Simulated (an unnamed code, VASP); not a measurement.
**Sb in VASP and in the unnamed code**

```xyz
4
Lattice="4.5277 0.0000 0.0000 0.0000 4.4211 0.0000 -1.3205 0.0000 6.3643" Properties=species:S:1:pos:R:3 pbc="T T T"
Sb    0.6363    1.1053    4.3511
Sb    3.2336    3.3158    4.8545
Sb   -0.0264    1.1053    1.5099
Sb    2.5709    3.3158    2.0132
```

Alike in both runs: functional HSE06; k mesh 4 × 4 × 4; occupations fermi-dirac, width 0.05 eV; no spin polarisation.

```csv
,VASP,unnamed code
version,VASP 6.6.1,unnamed code
potentials or method,"VASP PAW PBE potentials, release 64 (Sb)",unnamed-code PAW
plane-wave cutoff (eV),520,420
valence electrons in the cell,20,60
task,single point,band structure
```

```csv
,VASP,unnamed code,unnamed code less VASP
gap on the k mesh at the Fermi level (eV),none,none,-
pressure (GPa),-2.8,-2.0,+0.80
"traceless stress, the component that is largest in VASP (GPa)",0.45,0.47,+0.024
rms of the force components (eV/Å),0.294,0.233,-0.0618
```

Atom by atom the forces differ by 0.065 eV/Å (rms over components). A gap of «none» marks a metal or a gap that the smearing closes. VASP's potentials hold 20 valence electrons a cell and the unnamed code's 60, so a difference there can come from the potentials and not from the codes.

Spin-orbit coupling is off throughout.

Run times:

- unnamed code: 98 s of wall time on 1 NVIDIA H100 GPU, with 2 threads of an AMD EPYC 7R13 (Zen 3).

Each run was timed once on a host shared with other jobs, which can slow it. A time includes anything else that the run computed. The unnamed code was a development build. These times show the scale of the cost.
